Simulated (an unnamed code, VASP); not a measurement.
TePb: VASP beside the unnamed code

INCAR

```
SYSTEM = TePb
ALGO     = Normal         ! electronic algorithm
EDIFF    = 1E-6           ! SCF threshold, eV
ENCUT    = 520            ! plane-wave cutoff, eV
GGA      = PE             ! functional
ISIF     = 2              ! what is computed and relaxed
ISMEAR   = 0              ! smearing method
LASPH    = .True.         ! aspherical terms in the spheres
LCHARG   = .False.        ! write CHGCAR
LREAL    = .False.        ! projectors in reciprocal space
LWAVE    = .False.        ! write WAVECAR
NBANDS   = 17             ! bands
NELM     = 80             ! most SCF steps
PREC     = Accurate       ! precision mode
SIGMA    = 0.05           ! smearing width, eV
```

File KPOINTS:

```
k-points
0
Gamma
  10 10 8
  0 0 0
```

Contents of POSCAR:

```
TePb
1.0
    4.4455914802     -0.0075740979     -0.0035088786
   -2.2293551012      3.8242671927      0.0062194217
   -0.0032988139      0.0048470623      4.2374986154
Pb Te
1 1
Direct
    0.0162818133      0.0033340548      0.0024915893
    0.6503848534      0.3299992785      0.4975084107
```

Input for the unnamed code:

```yaml
crystal:
  lattice:
    - [4.4455914802, -0.0075740979, -0.0035088786]
    - [-2.2293551012, 3.8242671927, 0.0062194217]
    - [-0.0032988139, 0.0048470623, 4.2374986154]
  atoms:
    - { symbol: Pb, position: [0.0162818133, 0.0033340548, 0.0024915893] }
    - { symbol: Te, position: [0.6503848534, 0.3299992785, 0.4975084107] }
basis:
  ecutwfc: 420
  ecutrho_ratio: 4
kpoints:
  mp_grid: { grid: [10, 10, 8] }
hamiltonian:
  xc: pbe
scf:
  occupations: { method: gaussian, width: 0.05 }
output:
  forces: true
  stress: true
  eigenvalues: true
```

Change from the starting cell: all atoms moved at random (sigma 0.06 Å), cell strained at random (1 %).

Alike in both runs: task single point; functional PBE; k mesh 10 × 10 × 8; occupations gaussian, width 0.05 eV; no spin polarisation.

```csv
,VASP,unnamed code
version,VASP 6.6.1,unnamed code
potentials or method,"VASP PAW PBE potentials, release 64 (Pb_d, Te)","scalar-relativistic, plane waves, PAW"
plane-wave cutoff (eV),520,420
valence electrons in the cell,20,30
```

```csv
,VASP,unnamed code,unnamed code less VASP
gap on the k mesh at the Fermi level (eV),none,none,-
pressure (GPa),0.0,0.0,+0.04
"traceless stress, the component that is largest in VASP (GPa)",-0.51,-0.51,0.000
rms of the force components (eV/Å),0.139,0.139,-0.0007
```

Atom by atom the forces differ by 0.001 eV/Å (rms over components). A gap of «none» marks a metal or a gap that the smearing closes. With one functional, cell and mesh, what is left measures potentials, basis and numerics. VASP's potentials hold 20 valence electrons a cell and the unnamed code's 30, so a difference there can come from the potentials and not from the codes.

Neither program's run includes spin-orbit coupling.

How long it took:

- unnamed code: 23 s of wall time on 2 threads of an Arm Neoverse V2, started by `dft run input.yaml --threads 2 --pin off --max-ram 2662MiB --backend cpu --events-out ev --progress --plain --runs-dir out`.

Each run was timed once on a shared host, so it is rough. A run may also have computed things that aren't shown. The unnamed code was a development build.
